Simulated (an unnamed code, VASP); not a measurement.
**One calculation of ZnPt3, two programs**

The input INCAR:

```
PREC     = Accurate       # precision mode
ENCUT    = 500            # plane-wave cutoff, eV
EDIFF    = 1E-7           # SCF threshold, eV
ISMEAR   = -1             # smearing method
SIGMA    = 0.15           # smearing width, eV
LREAL    = False          # projectors in reciprocal space
LASPH    = True           # aspherical terms in the spheres
NELM     = 120            # most SCF steps
ALGO     = Normal         # electronic algorithm
ISIF     = 3              # what is computed and relaxed
LWAVE    = False          # write WAVECAR
LCHARG   = False          # write CHGCAR
GGA      = B5             # functional
ALDAX    = 1.0          
AGGAX    = 1.0          
AGGAC    = 1.0          
ALDAC    = 0.0          
IVDW     = 12             # dispersion correction
VDW_S6   = 1.0          
VDW_S8   = 2.6996       
VDW_A1   = 0.4298       
VDW_A2   = 4.2359       
IBRION   = 2              # ionic algorithm
NSW      = 50             # ionic steps
EDIFFG   = -0.01          # ionic threshold
GGA_COMPAT= False        
NELMIN   = 4
```

The input KPOINTS:

```
regular mesh
0
Gamma
  6 6 6
```

The input POSCAR:

```
ZnPt3
1.0
    3.8930000000      0.0000000000      0.0000000000
    0.0000000000      3.8930000000      0.0000000000
    0.0000000000      0.0000000000      3.8930000000
Zn Pt
1 3
Direct
    0.0000000000      0.0000000000      0.0000000000
    0.0000000000      0.5000000000      0.5000000000
    0.5000000000      0.0000000000      0.5000000000
    0.5000000000      0.5000000000      0.0000000000
```

Input for the unnamed code:

```yaml
crystal:
  lattice:
    - [3.893, 0.0, 0.0]
    - [0.0, 3.893, 0.0]
    - [0.0, 0.0, 3.893]
  atoms:
    - { symbol: Zn, position: [0.0, 0.0, 0.0] }
    - { symbol: Pt, position: [0.0, 0.5, 0.5] }
    - { symbol: Pt, position: [0.5, 0.0, 0.5] }
    - { symbol: Pt, position: [0.5, 0.5, 0.0] }
basis:
  ecutwfc: 462.593566181796
kpoints:
  mp_grid:
    grid: [6, 6, 6]
hamiltonian:
  xc: blyp
  dispersion: d3bj
scf:
  occupations:
    method: fermi_dirac
    width: 0.15
relax:
  max_steps: 30
  cell: {}
```

Alike in both runs: task relaxation of cell and atoms; functional BLYP; dispersion D3(BJ); k mesh 6 × 6 × 6; occupations fermi-dirac, width 0.15 eV; no spin polarisation.

|  | VASP | unnamed code |
| --- | --- | --- |
| version | VASP 6.6.1 | unnamed code |
| potentials or method | VASP PAW PBE potentials, release 64 (Zn, Pt), cutoff 500 eV | plane waves, PAW |
| valence electrons in the cell | 42 | 66 |

```csv
,VASP,unnamed code,unnamed code less VASP
relaxed volume (Å³/atom),14.93,14.84,-0.092
relaxed length of the cell vector where the two differ most in proportion (Å),3.909,3.901,-0.0080
```

VASP's potentials were made for PBE, not for BLYP. VASP's potentials hold 42 valence electrons a cell and the unnamed code's 66, so a difference there can come from the potentials and not from the codes.

Neither program's run includes spin-orbit coupling.
